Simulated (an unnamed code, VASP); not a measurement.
**One calculation of Al3BSb2, two programs**

```xyz
6
Lattice="-1.6620 6.3684 3.2410 1.6620 -6.3684 3.2410 1.6620 6.3684 -3.2410" Properties=species:S:1:pos:R:3 pbc="T T T"
Al    0.0000    1.7415    1.2091
Al    1.6620    4.6269   -2.0319
Al    0.0000    6.3684    1.9814
B     0.0000    0.0000    6.5739
Sb    0.0000    4.2654    0.1850
Sb    0.0000    8.4715    0.1850
```

Alike in both runs: functional PBE; k mesh 10 × 10 × 10; occupations gaussian, width 0.1 eV; no spin polarisation.

The unnamed code relaxed the structure, and its values are those at the end. VASP's run is a single point on that final structure, the one shown.

|  | VASP | unnamed code |
| --- | --- | --- |
| version | VASP 6.6.1 | unnamed code |
| potentials or method | VASP PAW PBE potentials, release 64 (Al, B, Sb) | scalar-relativistic, plane waves, PAW |
| plane-wave cutoff (eV) | 520 | 420 |
| valence electrons in the cell | 22 | 42 |

```tsv
	VASP	unnamed code	unnamed code less VASP
gap on the k mesh at the Fermi level (eV)	none	none	-
pressure (GPa)	0.1	0.0	-0.09
rms of the force components (eV/Å)	0.008	0.001	-0.0064
```

A gap of «none» marks a metal or a gap that the smearing closes. The functional is the same, so the differences come from potentials, cutoffs and numerics. VASP's potentials hold 22 valence electrons a cell and the unnamed code's 42, so a difference there can come from the potentials and not from the codes.

Spin-orbit coupling is off throughout.

Time and hardware:

- unnamed code: 5.7 min of wall time on 1 thread of an AMD EPYC 9R45 (Zen 5), started by `dft run input.yaml --threads 1 --pin off --max-ram 2560MiB --backend cpu --events-out ev --progress --plain --runs-dir out`.

Each run was timed once on a shared host, so it is rough. The unnamed code's time covers its whole relaxation, of 15 steps. The unnamed code was a development build. These times show the scale of the cost.
